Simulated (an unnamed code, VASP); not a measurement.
**BeTe in VASP and in the unnamed code**

The input INCAR:

```
ALGO = Normal
EDIFF = 1E-6
EDIFFG = -0.005
ENCUT = 600
GGA = PE
IBRION = 2
ISIF = 3
ISMEAR = -1
LASPH = True
LCHARG = False
LREAL = False
LWAVE = False
NELM = 60
NSW = 100
PREC = Accurate
SIGMA = 0.05
```

File KPOINTS:

```
k-points
0
Gamma
  13 13 13
```

File POSCAR:

```
BeTe
1.0
    0.0000000000      2.4723605563      2.4723605563
    2.4723605563      0.0000000000      2.4723605563
    2.4723605563      2.4723605563      0.0000000000
Be Te
1 1
Direct
    0.0000000000      0.0000000000      0.0000000000
    0.5000000000      0.5000000000      0.5000000000
```

Input for the unnamed code:

```yaml
crystal:
  lattice:
    - [0.0, 2.4723605563, 2.4723605563]
    - [2.4723605563, 0.0, 2.4723605563]
    - [2.4723605563, 2.4723605563, 0.0]
  atoms:
    - { symbol: Be, position: [0.0, 0.0, 0.0] }
    - { symbol: Te, position: [0.5, 0.5, 0.5] }
kpoints:
  mp_grid: { grid: [13, 13, 13] }
scf:
  occupations: { method: fermi_dirac, width: 0.05 }
hamiltonian:
  xc: pbe
  pseudopotentials: { kind: paw }
output:
  forces: true
  stress: true
relax:
  f_tol: 0.005
  max_steps: 80
  cell: {}
```

Alike in both runs: task relaxation of cell and atoms; functional PBE; k mesh 13 × 13 × 13; occupations fermi-dirac, width 0.05 eV; no spin polarisation.

|  | VASP | unnamed code |
| --- | --- | --- |
| version | VASP 6.6.1 | unnamed code |
| potentials or method | VASP PAW PBE potentials, release 64 (Be, Te) | PAW with the unnamed code's default frozen-core files, scalar-relativistic |
| plane-wave cutoff (eV) | 600 | 420 |
| valence electrons in the cell | 8 | 18 |

VASP gave:

* relaxed volume (Å³/atom): 19.27
* relaxed length of the cell vector where the two differ most in proportion (Å): 3.791

Q: Estimate the unnamed code's values.

A: Relaxed volume (Å³/atom): 19.25; relaxed length of the cell vector where the two differ most in proportion (Å): 3.790.

VASP's potentials hold 8 valence electrons a cell and the unnamed code's 18, so a difference there can come from the potentials and not from the codes.

Spin-orbit coupling is off throughout. Noted on VASP's run: the volume moved by over 15 %.

How long it took:

|  | VASP | unnamed code |
| --- | --- | --- |
| wall time | not given | 5.4 s |
| run on | 1 core | 1 thread |
| processor | Intel Xeon Platinum 8488C (Sapphire Rapids) | not recorded |
| launch command | `mpirun -np 1 vasp_std > vasp.out` | `dft run input.yaml --threads 1 --pin off --max-ram 2048MiB --backend cpu --events-out ev --progress --plain --runs-dir out` |

Each run was timed once on a shared host, so it is rough. The unnamed code's time covers its whole relaxation, of 8 steps. The unnamed code was a development build.
